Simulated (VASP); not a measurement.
Ir: electric field gradients with PBEsol

Crystal: Ir.

```xyz
1
Lattice="0.0000 1.9389 1.9197 1.9389 0.0000 1.9197 1.9389 1.9389 0.0000" Properties=species:S:1:pos:R:3 pbc="T T T"
Ir    0.0000    0.0000    0.0000
```

This cell differs from its parent crystal: equal xx and yy strain of +1 %.

| Quantity | Value |
| --- | --- |
| Program | VASP 6.6.1 |
| Task | electric field gradients |
| Functional | PBEsol |
| Potentials or basis | VASP PAW PBE potentials, release 64 (Ir) |
| Cutoff | 400 eV |
| k mesh | 18 × 18 × 18 |
| Occupations | fermi-dirac, width 0.05 eV |
| Spin | no spin polarisation |
| Dipole correction | no |
| Further INCAR settings | ALGO = Normal; EDIFF = 1e-08; NBANDS = 10 |

```yaml
Pressure: -8.9 GPa
Band_gap_on_the_k_mesh: zero (an odd number of electrons rules out a gap without spin polarisation)
Largest_electric_field_gradient_by_atom: Ir -7.4 V/Å²
```

Stress tensor (GPa, compression positive):
```
-10.08   0.00   0.00
  0.00 -10.08   0.00
  0.00   0.00  -6.41
```

Levels at points of the mesh, in eV from the Fermi level:
| k point | band 2 | band 3 | band 4 | band 5 | band 6 | band 7 |
| --- | --- | --- | --- | --- | --- | --- |
| (0.00, 0.00, 0.00) | -3.86 | -3.86 | -3.73 | -1.27 | -1.10 | 14.33 |
| (0.50, 0.00, 0.00) | -3.97 | -3.84 | -0.79 | 0.80 | 0.88 | 6.99 |
| (0.50, 0.50, 0.00) | -7.19 | 0.81 | 1.40 | 1.40 | 1.76 | 10.34 |
| (0.50, 0.00, 0.50) | -7.17 | 0.82 | 1.33 | 1.45 | 1.55 | 10.07 |

Electric field gradients, principal values (V/Å²):
| atom | least | middle | greatest (by size) |
| --- | --- | --- | --- |
| 1 Ir | 3.702 | 3.702 | -7.404 |

Run time: 18 s on 1 thread of Intel Xeon 8481C, with other jobs on the host, peak memory 0.17 GiB.

Caveat: the cell differs from its parent crystal (equal xx and yy strain of +1 %); the cell stands under tension; without QUAD_EFG the Cq values of the log hold for a quadrupole moment of 1 mb, not for the nuclei; the PAW data sets were made with another functional, which shifts forces and pressure a little; spin-orbit coupling is left out, which moves the levels of the heavy elements.
